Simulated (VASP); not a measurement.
Input of a VASP 6.6.1 run:

The input INCAR:

```
PREC     = Accurate       # precision mode
ENCUT    = 600            # plane-wave cutoff, eV
EDIFF    = 1E-6           # SCF threshold, eV
ISMEAR   = 0              # smearing method
SIGMA    = 0.05           # smearing width, eV
LREAL    = F              # projectors in reciprocal space
LASPH    = T              # aspherical terms in the spheres
NELM     = 100            # most SCF steps
ALGO     = Normal         # electronic algorithm
ISIF     = 4              # what is computed and relaxed
LWAVE    = F              # write WAVECAR
LCHARG   = F              # write CHGCAR
GGA      = PE             # functional
IVDW     = 13             # dispersion correction
IBRION   = 2              # ionic algorithm
NSW      = 60             # ionic steps
EDIFFG   = -0.02          # ionic threshold
```

KPOINTS

```
Automatic mesh
0
Gamma
  10 10 8
```

Contents of POSCAR:

```
AgB2
1.0
    2.8442575057      0.0000000000      0.0000000000
   -1.4221287528      2.4631992548      0.0000000000
    0.0000000000      0.0000000000      3.6045386006
Ag B
1 2
Direct
    0.0000000000      0.0000000000      0.0000000000
    0.3333333333      0.6666666667      0.5000000000
    0.6666666667      0.3333333333      0.5000000000
```

Potentials or basis: VASP PAW PBE potentials, release 64 (Ag, B).

The run is started by

```console
$ cat potpaw_PBE.64/Ag/POTCAR potpaw_PBE.64/B/POTCAR > POTCAR
$ mpirun -np 1 vasp_std > vasp.out
```

(1) Estimate the dispersion energy per atom.

(2) What does it give for the band gap on the k mesh?

Results:

(1) -0.476 eV.

(2) zero (an odd number of electrons rules out a gap without spin polarisation).

Caveat: an odd number of electrons without spin polarisation forces a metal; a magnetic or distorted state may lie lower.

Cost: the PBE+D4 cell relaxation behind this (3 atoms in its input) took 16 s on one MPI rank of Intel Xeon 8481C. The host was shared with other jobs.
